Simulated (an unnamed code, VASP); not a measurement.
# Mo16F in VASP and in the unnamed code

```
Mo F
1.0
     6.30000    0.00000    0.00000
     0.00000    6.30000    0.00000
     0.00000    0.00000    6.30000
Mo F
16 1
Direct
  0.00449 0.00456 0.00036
  0.49564 0.00456 0.00036
  0.00146 0.49729 0.00037
  0.00215 0.00135 0.50036
  0.25006 0.24600 0.24594
  0.49867 0.49729 0.00037
  0.49798 0.00134 0.50036
  0.75006 0.24921 0.24827
  0.03022 0.47499 0.50038
  0.25006 0.75326 0.24898
  0.25006 0.24599 0.75479
  0.46990 0.47499 0.50039
  0.75007 0.77561 0.22017
  0.75006 0.24921 0.75247
  0.25007 0.75327 0.75176
  0.75007 0.77552 0.78048
  0.75006 0.62528 0.50029
```

Alike in both runs: functional PBE; dispersion D3(BJ); k mesh 3 × 3 × 3; occupations fermi-dirac, width 0.1 eV; no spin polarisation.

The unnamed code relaxed the structure, and its values are those at the end. VASP's run is a single point on that final structure, the one shown.

|  | VASP | unnamed code |
| --- | --- | --- |
| version | VASP 6.6.1 | unnamed code |
| potentials or method | VASP PAW PBE potentials, release 64 (Mo_sv, F) | scalar-relativistic, plane waves, PAW |
| plane-wave cutoff (eV) | 520 | 420 |
| valence electrons in the cell | 231 | 231 |

```csv
,VASP,unnamed code,unnamed code less VASP
rms of the force components (eV/Å),0.012,0.011,-0.0002
```

Time and hardware:

|  | VASP | unnamed code |
| --- | --- | --- |
| wall time | not given | 70 s |
| run on | 1 core | 4 threads |
| processor | Intel Xeon 8259CL | AMD EPYC 7R13 (Zen 3) |
| launch command | `mpirun -np 1 vasp_std > vasp.out` | `dft run input.yaml --threads 4 --pin off --max-ram 10240MiB --backend cpu --events-out ev --progress --plain --runs-dir out` |

Each run was timed once on a host shared with other jobs, which can slow it. The unnamed code's time covers its whole relaxation, of 7 steps. The unnamed code was a development build.
